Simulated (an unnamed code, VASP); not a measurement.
## Two plane-wave programs on C

INCAR

```
PREC     = Accurate       # precision mode
ENCUT    = 600            # plane-wave cutoff, eV
EDIFF    = 1E-6           # SCF threshold, eV
ISMEAR   = 0              # smearing method
SIGMA    = 0.1            # smearing width, eV
LREAL    = F              # projectors in reciprocal space
LASPH    = T              # aspherical terms in the spheres
NELM     = 100            # most SCF steps
ALGO     = Normal         # electronic algorithm
ISIF     = 3              # what is computed and relaxed
LWAVE    = F              # write WAVECAR
LCHARG   = F              # write CHGCAR
GGA      = PE             # functional
IBRION   = 2              # ionic algorithm
NSW      = 90             # ionic steps
EDIFFG   = -0.04          # ionic threshold
```

The input KPOINTS:

```
regular mesh
0
Gamma
  6 6 4
```

File POSCAR:

```
C
1.0
    2.3419446424     -1.5478462523      0.0000000000
    2.3419446424      1.5478462523      0.0000000000
    0.0000000000      0.0000000000      6.3140506141
C
4
Direct
    0.8500000000      0.1500000000      0.1170000000
    0.6500000000      0.3500000000      0.6170000000
    0.1500000000      0.8500000000      0.8830000000
    0.3500000000      0.6500000000      0.3830000000
```

Input for the unnamed code:

```yaml
crystal:
  lattice:
    - [2.3419446424, -1.5478462523, 0.0]
    - [2.3419446424, 1.5478462523, 0.0]
    - [0.0, 0.0, 6.3140506141]
  atoms:
    - { symbol: C, position: [0.85, 0.15, 0.117] }
    - { symbol: C, position: [0.65, 0.35, 0.617] }
    - { symbol: C, position: [0.15, 0.85, 0.883] }
    - { symbol: C, position: [0.35, 0.65, 0.383] }
basis:
  ecutwfc: 420
kpoints:
  mp_grid: { grid: [6, 6, 4] }
hamiltonian:
  xc: pbe
scf:
  occupations: { method: gaussian, width: 0.1 }
  lower_state_search: "off"
output:
  forces: true
  stress: true
  eigenvalues: true
relax:
  adjacent_minimum: "off"
  f_tol: 0.04
  max_steps: 70
  cell: { stress_tol: 0.4 }
```

Alike in both runs: task relaxation of cell and atoms; functional PBE; k mesh 6 × 6 × 4; occupations gaussian, width 0.1 eV; no spin polarisation.

```csv
,VASP,unnamed code
version,VASP 6.6.1,unnamed code
potentials or method,"VASP PAW PBE potentials, release 64 (C), cutoff 600 eV","scalar-relativistic, plane waves, PAW"
valence electrons in the cell,16,16
```

```csv
,VASP,unnamed code,unnamed code less VASP
"gap on the k mesh at the Fermi level, each at its own relaxed structure (eV)",0.27,0.11,-0.158
relaxed volume (Å³/atom),8.59,9.94,+1.350
relaxed cell length with the largest relative difference (Å),3.485,3.966,+0.4810
```

One of these differences is far larger than is usual between the two programs; its cause wasn't traced.

Noted on VASP's run: the volume moved by over 15 %.
